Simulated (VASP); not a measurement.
A run of VASP 6.6.1 is set up as follows.

File INCAR:

```
ALGO     = Normal         # electronic algorithm
EDIFF    = 1E-6           # SCF threshold, eV
ENCUT    = 520            # plane-wave cutoff, eV
GGA      = PE             # functional
ISIF     = 2              # what is computed and relaxed
ISMEAR   = 0              # smearing method
LASPH    = T              # aspherical terms in the spheres
LCHARG   = F              # write CHGCAR
LREAL    = F              # projectors in reciprocal space
LWAVE    = F              # write WAVECAR
NBANDS   = 42             # bands
NELM     = 80             # most SCF steps
PREC     = Accurate       # precision mode
SIGMA    = 0.1            # smearing width, eV
```

Contents of KPOINTS:

```
k-points
0
Gamma
  6 6 2
```

Contents of POSCAR:

```
TiGe4
1.0
    2.3241321800     -2.5172213100      0.0000000000
    2.3241321800      2.5172213100      0.0000000000
    0.0000000000      0.0000000000      7.5009426200
Ti Ge
1 4
Direct
    0.0000000000      0.0000000000      0.5000000000
    0.0000000000      0.0000000000      0.0000000000
    0.5000000000      0.5000000000      0.3574557900
    0.5000000000      0.5000000000      0.6425442100
    0.5000000000      0.5000000000      0.0000000000
```

Potentials or basis: VASP PAW PBE potentials, release 64 (Ti_sv, Ge_d).

Command:

```console
$ cat potpaw_PBE.64/Ti_sv/POTCAR potpaw_PBE.64/Ge_d/POTCAR > POTCAR
$ mpirun -np 1 vasp_std > vasp.out
```

(1) Estimate the band gap on the k mesh.

(2) Predict the largest force.

## Answers

(1) zero (bands 34 and 35 overlap by 3.13 eV).

(2) 5.540 eV/Å.

Caveat: the k points lie up to 0.42 Å⁻¹ apart, too coarse for converged energies and pressures of a metal; forces of over 1 eV/Å act on the atoms, so gaps and moduli don't describe the material at rest.

Run time: the PBE single point behind this (5 atoms in its input) needed 56 s of wall time on one MPI rank of Intel Xeon 6975P-C (Granite Rapids). The host was shared, so the time is rough.
